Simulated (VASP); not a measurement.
# CdGa (Pm-3m) in VASP: notebook

The runs below take CdGa through single point, with PBE.

Program: VASP 6.6.1. These are calculated values, not measurements. Logs are shortened: lines on timing, memory, paths and dates and some standing lists are left out, and cuts for length are marked.

## (1) The cell of the first run

Symmetry: Pm-3m, No. 221, cubic system. The conventional cell has a = 3.491 Å, b = 3.491 Å, c = 3.491 Å, α = 90.00°, β = 90.00°, γ = 90.00°. Within 4.0 Å of Cd (site symmetry m-3m) lie 8 Ga at 3.02 Å and 6 Cd at 3.49 Å. Ga (site symmetry m-3m) has 8 Cd at 3.02 Å and 6 Ga at 3.49 Å within 4.0 Å.

## (2) Single point, PBE

File INCAR:

```
ALGO = Fast
EDIFF = 1E-6
ENCUT = 520
GGA = PE
ISIF = 2
ISMEAR = 0
LASPH = T
LCHARG = T
LELF = T
LREAL = F
LVHAR = T
LWAVE = F
NBANDS = 20
NELM = 80
PREC = Accurate
SIGMA = 0.1
```

File KPOINTS:

```
k-points
0
Gamma
  6 6 6
```

File POSCAR:

```
CdGa
1.0
    3.4910012612      0.0000000000      0.0000000000
    0.0000000000      3.4910012612      0.0000000000
    0.0000000000      0.0000000000      3.4910012612
Cd Ga
1 1
Direct
    0.0000000000      0.0000000000      0.0000000000
    0.5000000000      0.5000000000      0.5000000000
```

Potentials or basis: VASP PAW PBE potentials, release 64 (Cd, Ga_d).

The run is started by

```
$ cat potpaw_PBE.64/Cd/POTCAR potpaw_PBE.64/Ga_d/POTCAR > POTCAR
$ mpirun -np 1 vasp_std > vasp.out
```

OUTCAR:

```text
EDIFF = 1E-6
   ENCUT = 520
   GGA = PE
   ISIF = 2
   ISMEAR = 0
   LASPH = T
   LREAL = F
   NELM = 80
   PREC = Accurate

 ion  position               nearest neighbor table
   1  0.000  0.000  0.000-   2 3.02   2 3.02   2 3.02   2 3.02   2 3.02   2 3.02   2 3.02   2 3.02

   2  0.500  0.500  0.500-   1 3.02   1 3.02   1 3.02   1 3.02   1 3.02   1 3.02   1 3.02   1 3.02

  LATTYP: Found a simple cubic cell.
 ALAT       =     3.4910012612

  Lattice vectors:

 A1 = (   3.4910012612,   0.0000000000,   0.0000000000)
 A2 = (   0.0000000000,   3.4910012612,   0.0000000000)
 A3 = (   0.0000000000,   0.0000000000,   3.4910012612)

Analysis of symmetry for initial positions (statically):
=====================================================================
 Subroutine PRICEL returns:
 Original cell was already a primitive cell.

 Routine SETGRP: Setting up the symmetry group for a
 simple cubic supercell.

 Subroutine GETGRP returns: Found 48 space group operations
 (whereof 48 operations were pure point group operations)
 out of a pool of 48 trial point group operations.

The static configuration has the point symmetry O_h .

Analysis of symmetry for dynamics (positions and initial velocities):
=====================================================================
 Subroutine PRICEL returns:
 Original cell was already a primitive cell.

 Routine SETGRP: Setting up the symmetry group for a
 simple cubic supercell.

 Subroutine GETGRP returns: Found 48 space group operations
 (whereof 48 operations were pure point group operations)
 out of a pool of 48 trial point group operations.

The dynamic configuration has the point symmetry O_h .

 Subroutine INISYM returns: Found 48 space group operations
 (whereof 48 operations are pure point group operations),
 and found     1 'primitive' translations

----------------------------------------------------------------------------------------

                                     Primitive cell

  volume of cell :      42.5451

  direct lattice vectors                    reciprocal lattice vectors
     3.491001261  0.000000000  0.000000000     0.286450770  0.000000000  0.000000000
     0.000000000  3.491001261  0.000000000     0.000000000  0.286450770  0.000000000
     0.000000000  0.000000000  3.491001261     0.000000000  0.000000000  0.286450770

  length of vectors
     3.491001261  3.491001261  3.491001261     0.286450770  0.286450770  0.286450770

  position of ions in fractional coordinates (direct lattice)
     0.000000000  0.000000000  0.000000000
     0.500000000  0.500000000  0.500000000

  ion indices of the primitive-cell ions
   primitive index   ion index
                 1           1
                 2           2

----------------------------------------------------------------------------------------

 KPOINTS: k-points

Automatic generation of k-mesh.
 Grid dimensions read from file:
 generate k-points for:    6    6    6

 Generating k-lattice:

  Cartesian coordinates                     Fractional coordinates (reciprocal lattice)
     0.047741795  0.000000000  0.000000000     0.166666667  0.000000000  0.000000000
     0.000000000  0.047741795  0.000000000     0.000000000  0.166666667  0.000000000
     0.000000000  0.000000000  0.047741795     0.000000000  0.000000000  0.166666667

  Length of vectors
     0.047741795  0.047741795  0.047741795

  Shift w.r.t. Gamma in fractional coordinates (k-lattice)
     0.000000000  0.000000000  0.000000000

 Subroutine IBZKPT returns following result:
 ===========================================

 Found     20 irreducible k-points:

 Following reciprocal coordinates:
            Coordinates               Weight
  0.000000  0.000000  0.000000      1.000000
  0.166667  0.000000  0.000000      6.000000
  0.333333  0.000000  0.000000      6.000000
  0.500000  0.000000  0.000000      3.000000
  0.166667  0.166667  0.000000     12.000000
  0.333333  0.166667  0.000000     24.000000
[... 12 lines left out ...]
  0.500000  0.500000  0.333333      6.000000
  0.500000  0.500000  0.500000      1.000000
   k-points           NKPTS =     20   k-points in BZ     NKDIM =     20   number of bands    NBANDS=     20
   number of dos      NEDOS =    301   number of ions     NIONS =      2
   total plane-waves  NPLWV =  21952
   dimension x,y,z NGX =    28 NGY =   28 NGZ =   28
   dimension x,y,z NGXF=    56 NGYF=   56 NGZF=   56
   ions per type =               1   1
   NGX,Y,Z   is equivalent  to a cutoff of  13.33, 13.33, 13.33 a.u.
   NGXF,Y,Z  is equivalent  to a cutoff of  26.67, 26.67, 26.67 a.u.
 SYSTEM =  unknown system
   PREC   = accura    normal or accurate (medium, high low for compatibility)
   ISTART =      0    job   : 0-new  1-cont  2-samecut
   ICHARG =      2    charge: 1-file 2-atom 10-const
   ISPIN  =      1    spin polarized calculation?
   LNONCOLLINEAR =      F non collinear calculations
   LSORBIT =      F    spin-orbit coupling
   LASPH  =      T    aspherical Exc in radial PAW
   ENCUT  =  520.0 eV  38.22 Ry    6.18 a.u.   6.49  6.49  6.49*2*pi/ulx,y,z
   NELM   =     80;   NELMIN=  2; NELMDL= -5     # of ELM steps
   EDIFF  = 0.1E-05   stopping-criterion for ELM
   LREAL  =      F    real-space projection
   EDIFFG = 0.1E-04   stopping-criterion for IOM
   NSW    =      0    number of steps for IOM
   IBRION =     -1    ionic relax: 0-MD 1-quasi-New 2-CG
   NFREE  =      0    steps in history (QN), initial steepest desc. (CG)
   ISIF   =      2    stress and relaxation
   ISYM   =      2    0-nonsym 1-usesym 2-fastsym
   POTIM  = 0.5000    time-step for ionic-motion
   TEBEG  =    0.0;   TEEND  =   0.0 temperature during run
   PSTRESS=    0.0 pullay stress
   NELECT =      25.0000    total number of electrons
   NUPDOWN=      -1.0000    fix difference up-down
   EMIN   =  10.00;   EMAX   =-10.00  energy-range for DOS
   EFERMI =   0.00;   METHOD = LEGACY
   ISMEAR =     0;   SIGMA  =   0.10  broadening in eV -4-tet -1-fermi 0-gaus
   EFERMI_NEDOS =   21; number of points for ismear=-14 and -15
   IALGO  =     68    algorithm
   IMIX   =      4    mixing-type and parameters
     AMIX     =   0.40;   BMIX     =  1.00
     AMIX_MAG =   1.60;   BMIX_MAG =  1.00
  volume/ion in A,a.u.               =      21.27       143.55
  Fermi-wavevector in a.u.,A,eV,Ry     =   1.371213  2.591216 25.582004  1.880224
  Thomas-Fermi vector in A             =   2.496930
   LORBIT       =      0    0 simple, 1 ext, 2 COOP (PROOUT), +10 PAW based schemes
   GGA     = PE    functional components
   LHFCALC =     F    Hartree Fock is set to
   AEXX    =    0.0000 exact exchange contribution
   IVDW    =     0    specifies the selected vdW correction
   LEPSILON=     F    determine dielectric tensor
   LRPA    =     F    only Hartree local field effects (RPA)
 non-spin polarized calculation
 RMM-DIIS sequential band-by-band and
 Gauss-broadening in eV      SIGMA  =   0.10
  energy-cutoff  :      520.00
  volume of cell :       42.55
 maximum number of plane-waves:      1189
 NGX is ok and might be reduce to    28

 number of electron      25.0000009 magnetization

 Free energy of the ion-electron system (eV)
  ---------------------------------------------------
  ext. energy  EPLUGINS =         0.00000000
  ---------------------------------------------------
  free energy    TOTEN  =        -3.48747054 eV

  energy without entropy =       -3.48183496  energy(sigma->0) =       -3.48465275

 E-fermi :   3.6579     XC(G=0): -10.7685

 val. band max:        3.4971108230   @ k =   0.5000   0.5000   0.3333
 cond. band min:       3.6707835221   @ k =   0.3333   0.3333   0.3333
 fundamental gap:      0.1736726991
 Fermi energy:         3.6579256821

 k-point     1 :       0.0000    0.0000    0.0000
  band No.  band energies     occupation
      1     -11.1068      2.00000
      2     -11.1068      2.00000
      3     -11.0414      2.00000
      4     -11.0414      2.00000
      5     -11.0414      2.00000
      6      -5.9178      2.00000
[... 12 lines left out ...]
     19      17.8115      0.00000
     20      17.8118      0.00000

 k-point     2 :       0.1667    0.0000    0.0000
  band No.  band energies     occupation
      1     -11.1040      2.00000
      2     -11.0898      2.00000
      3     -11.0462      2.00000
      4     -11.0462      2.00000
      5     -11.0396      2.00000
      6      -5.5785      2.00000
[... 12 lines left out ...]
     19      15.7984      0.00000
     20      15.9449      0.00000

 k-point     3 :       0.3333    0.0000    0.0000
  band No.  band energies     occupation
      1     -11.0984      2.00000
      2     -11.0560      2.00000
      3     -11.0558      2.00000
      4     -11.0558      2.00000
      5     -11.0358      2.00000
      6      -5.2528      2.00000
[... 12 lines left out ...]
     19      12.9859      0.00000
     20      15.3832      0.00000

 k-point     4 :       0.5000    0.0000    0.0000
  band No.  band energies     occupation
      1     -11.0957      2.00000
      2     -11.0606      2.00000
      3     -11.0606      2.00000
      4     -11.0393      2.00000
      5     -11.0340      2.00000
      6      -5.2444      2.00000
[... 12 lines left out ...]
     19      11.8077      0.00000
     20      14.2967      0.00000

 k-point     5 :       0.1667    0.1667    0.0000
  band No.  band energies     occupation
      1     -11.0950      2.00000
      2     -11.0796      2.00000
      3     -11.0529      2.00000
      4     -11.0478      2.00000
      5     -11.0428      2.00000
      6      -5.3404      2.00000
[... 12 lines left out ...]
     19      15.2575      0.00000
     20      16.2205      0.00000

 k-point     6 :       0.3333    0.1667    0.0000
  band No.  band energies     occupation
      1     -11.0881      2.00000
      2     -11.0661      2.00000
      3     -11.0571      2.00000
      4     -11.0481      2.00000
      5     -11.0429      2.00000
      6      -5.2125      2.00000
[... 12 lines left out ...]
     19      14.1337      0.00000
     20      17.7038      0.00000

 k-point     7 :       0.5000    0.1667    0.0000
  band No.  band energies     occupation
      1     -11.0856      2.00000
      2     -11.0727      2.00000
      3     -11.0623      2.00000
      4     -11.0424      2.00000
      5     -11.0317      2.00000
      6      -5.2230      2.00000
[... 12 lines left out ...]
     19      14.3962      0.00000
     20      16.8375      0.00000
[... 185 lines left out ...]
 k-point    16 :       0.5000    0.5000    0.1667
  band No.  band energies     occupation
      1     -11.1039      2.00000
      2     -11.0737      2.00000
      3     -11.0737      2.00000
      4     -11.0505      2.00000
      5     -10.9951      2.00000
      6      -5.5288      2.00000
[... 12 lines left out ...]
     19      17.4483      0.00000
     20      19.1861      0.00000

 k-point    17 :       0.3333    0.3333    0.3333
  band No.  band energies     occupation
      1     -11.0852      2.00000
      2     -11.0790      2.00000
      3     -11.0790      2.00000
      4     -11.0221      2.00000
      5     -11.0221      2.00000
      6      -5.3305      2.00000
[... 12 lines left out ...]
     19      20.0301      0.00000
     20      20.0306      0.00000

 k-point    18 :       0.5000    0.3333    0.3333
  band No.  band energies     occupation
      1     -11.0921      2.00000
      2     -11.0850      2.00000
      3     -11.0794      2.00000
      4     -11.0215      2.00000
      5     -11.0043      2.00000
      6      -5.3596      2.00000
[... 12 lines left out ...]
     19      20.9203      0.00000
     20      21.2792      0.00000

 k-point    19 :       0.5000    0.5000    0.3333
  band No.  band energies     occupation
      1     -11.0961      2.00000
      2     -11.0861      2.00000
      3     -11.0861      2.00000
      4     -11.0128      2.00000
      5     -10.9944      2.00000
      6      -5.3964      2.00000
[... 12 lines left out ...]
     19      22.1101      0.00000
     20      23.8260      0.00000

 k-point    20 :       0.5000    0.5000    0.5000
  band No.  band energies     occupation
      1     -11.0923      2.00000
      2     -11.0923      2.00000
      3     -11.0923      2.00000
      4     -10.9940      2.00000
      5     -10.9940      2.00000
      6      -5.3278      2.00000
[... 12 lines left out ...]
     19      26.5067      0.00000
     20      26.5345      0.00000

------------------------ aborting loop because EDIFF is reached ----------------------------------------

  FORCE on cell =-STRESS in cart. coord.  units (eV):
  Direction    XX          YY          ZZ          XY          YZ          ZX
  --------------------------------------------------------------------------------------
  -------------------------------------------------------------------------------------
  Total        0.5545767      0.5545767      0.5545767      0.0000000      0.0000000      0.0000000
  in kB       20.8844089     20.8844089     20.8844089      0.0000000      0.0000000      0.0000000
  external PRESSURE =      20.8844089 kB  Pullay stress =       0.0000000 kB

 VOLUME and BASIS-vectors are now :
 -----------------------------------------------------------------------------
  energy-cutoff  :      520.00
  volume of cell :       42.55
      direct lattice vectors                 reciprocal lattice vectors
     3.491001261  0.000000000  0.000000000     0.286450770  0.000000000  0.000000000
     0.000000000  3.491001261  0.000000000     0.000000000  0.286450770  0.000000000
     0.000000000  0.000000000  3.491001261     0.000000000  0.000000000  0.286450770

 POSITION                                       TOTAL-FORCE (eV/Angst)
 -----------------------------------------------------------------------------------
      0.00000      0.00000      0.00000         0.000000      0.000000      0.000000
      1.74550      1.74550      1.74550         0.000000      0.000000      0.000000
 -----------------------------------------------------------------------------------
    total drift:                                0.000000      0.000000      0.000000

  FREE ENERGIE OF THE ION-ELECTRON SYSTEM (eV)
  ---------------------------------------------------
  free  energy   TOTEN  =        -3.4874705375 eV

  energy  without entropy=       -3.4818349606  energy(sigma->0) =       -3.48465275
```

Run time: 11 s. Hardware: 1 thread of Intel Xeon Platinum 8559C (Emerald Rapids), shared host; peak memory 0.15 GiB.

Results:

* Free energy: -3.4875 eV
* Pressure: 2.1 GPa
* Band gap on the k mesh: zero (an odd number of electrons rules out a gap without spin polarisation)

## (3) Single point, PBE

This run uses another cell than the first one, of 21.75 Å³/atom.

File INCAR:

```
SYSTEM = CdGa
PREC = Accurate
ENCUT = 520
EDIFF = 1E-6
ISMEAR = 0
SIGMA = 0.1
LREAL = .FALSE.
LASPH = .TRUE.
NELM = 80
ALGO = Fast
ISIF = 2
LWAVE = .FALSE.
LCHARG = .TRUE.
GGA = PE
LELF = .TRUE.
LVHAR = .TRUE.
NBANDS = 20
```

File KPOINTS:

```
regular mesh
0
G
  16 16 16
  0 0 0
```

File POSCAR:

```
CdGa
1.0
    3.5171785259      0.0000000000      0.0000000000
    0.0000000000      3.5171785259      0.0000000000
    0.0000000000      0.0000000000      3.5171785259
Cd Ga
1 1
Direct
    0.0000000000      0.0000000000      0.0000000000
    0.5000000000      0.5000000000      0.5000000000
```

Potentials or basis: VASP PAW PBE potentials, release 64 (Cd, Ga_d).

The run is started by

```
$ cat potpaw_PBE.64/Cd/POTCAR potpaw_PBE.64/Ga_d/POTCAR > POTCAR
$ mpirun -np 1 vasp_std > vasp.out
```

Wall time 3.1 min (1 thread of Intel Xeon 8481C, shared host); peak memory 0.26 GiB.

The run converged. Its results:

| Property | Result |
| --- | --- |
| Free energy | -3.4964 eV |
| Pressure | 0.1 GPa |
| Band gap on the k mesh | zero (an odd number of electrons rules out a gap without spin polarisation) |

Levels at points of the mesh, in eV from the Fermi level:
```tsv
k point	band 8	band 9	band 10	band 11	band 12	band 13	band 14	band 15	band 16	band 17
(0.00, 0.00, 0.00)	-8.96	-8.52	-8.52	-8.52	2.34	2.34	2.34	2.97	6.79	6.79
(0.50, 0.00, 0.00)	-8.72	-8.72	-8.52	-6.90	-5.23	5.26	5.26	6.14	7.10	7.10
(0.50, 0.50, 0.00)	-8.64	-8.64	-8.34	-3.74	-2.65	-2.65	-1.49	5.99	9.40	9.40
(0.50, 0.50, 0.50)	-9.00	-8.33	-8.33	-2.91	0.96	0.96	0.96	1.47	1.51	1.51
```

The gap in the log of VASP goes by the Fermi energy; the results here count the filled bands.